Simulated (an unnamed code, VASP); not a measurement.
## Two plane-wave programs on Si2Bi2Se

Contents of INCAR:

```
PREC = Accurate ; ENCUT = 600
EDIFF = 1E-7 ; ISMEAR = 0
SIGMA = 0.15 ; LREAL = F
LASPH = T ; NELM = 60
ALGO = Normal ; ISIF = 3
LWAVE = F ; LCHARG = F
GGA = PE ; IBRION = 2
NSW = 36 ; EDIFFG = -0.08
```

The input KPOINTS:

```
regular mesh
0
Gamma
  2 2 2
```

File POSCAR:

```
Si2Bi2Se
1.0
    5.9000000000     -3.6000000000      0.0000000000
    5.9000000000      3.6000000000      0.0000000000
    0.0000000000      0.0000000000      6.4000000000
Si Bi Se
4 4 2
Direct
    0.6728000000      0.9746000000      0.7185000000
    0.0254000000      0.3272000000      0.7185000000
    0.3272000000      0.0254000000      0.2185000000
    0.9746000000      0.6728000000      0.2185000000
    0.9037000000      0.6581000000      0.8653000000
    0.3419000000      0.0963000000      0.8653000000
    0.0963000000      0.3419000000      0.3653000000
    0.6581000000      0.9037000000      0.3653000000
    0.7873000000      0.2127000000      0.7700000000
    0.2127000000      0.7873000000      0.2700000000
```

Input for the unnamed code:

```yaml
crystal:
  lattice:
    - [5.9, -3.6, 0.0]
    - [5.9, 3.6, 0.0]
    - [0.0, 0.0, 6.4]
  atoms:
    - { symbol: Si, position: [0.6728, 0.9746, 0.7185] }
    - { symbol: Si, position: [0.0254, 0.3272, 0.7185] }
    - { symbol: Si, position: [0.3272, 0.0254, 0.2185] }
    - { symbol: Si, position: [0.9746, 0.6728, 0.2185] }
    - { symbol: Bi, position: [0.9037, 0.6581, 0.8653] }
    - { symbol: Bi, position: [0.3419, 0.0963, 0.8653] }
    - { symbol: Bi, position: [0.0963, 0.3419, 0.3653] }
    - { symbol: Bi, position: [0.6581, 0.9037, 0.3653] }
    - { symbol: Se, position: [0.7873, 0.2127, 0.77] }
    - { symbol: Se, position: [0.2127, 0.7873, 0.27] }
basis:
  ecutwfc: 420
kpoints:
  mp_grid: { grid: [2, 2, 2] }
hamiltonian:
  xc: pbe
scf:
  occupations: { method: gaussian, width: 0.15 }
  lower_state_search: "off"
output:
  forces: true
  stress: true
  eigenvalues: true
relax:
  adjacent_minimum: "off"
  f_tol: 0.08
  max_steps: 16
  cell: { stress_tol: 0.8 }
```

Alike in both runs: task relaxation of cell and atoms; functional PBE; k mesh 2 × 2 × 2; occupations gaussian, width 0.15 eV; no spin polarisation.

|  | VASP | unnamed code |
| --- | --- | --- |
| version | VASP 6.6.1 | unnamed code |
| potentials or method | VASP PAW PBE potentials, release 64 (Si, Bi_d, Se), cutoff 600 eV | scalar-relativistic, plane waves, PAW |
| valence electrons in the cell | 88 | 108 |

The unnamed code gave:

* gap on the k mesh at the Fermi level, each at its own relaxed structure (eV): 0.27
* relaxed volume (Å³/atom): 31.68
* relaxed length of the cell vector where the two differ most in proportion (Å): 6.960

Problem. Which values does VASP return?

Solution. gap on the k mesh at the Fermi level, each at its own relaxed structure (eV): 0.32; relaxed volume (Å³/atom): 31.62; relaxed length of the cell vector where the two differ most in proportion (Å): 6.983.

VASP's potentials hold 88 valence electrons a cell and the unnamed code's 108, so a difference there can come from the potentials and not from the codes.

The k mesh is coarse, so the values compare programs but aren't converged. Spin-orbit coupling is off throughout. Noted on VASP's run: the volume moved by over 15 %.

How long it took:

- unnamed code: 32 s of wall time on 1 thread of an AMD EPYC 9R45 (Zen 5), started by `dft run input.yaml --threads 1 --pin off --max-ram 2560MiB --backend cpu --events-out ev --progress --plain --runs-dir out`.

Each run was timed once on a shared host, so it is rough. The unnamed code's time covers its whole relaxation, of 10 steps. The unnamed code was a development build.
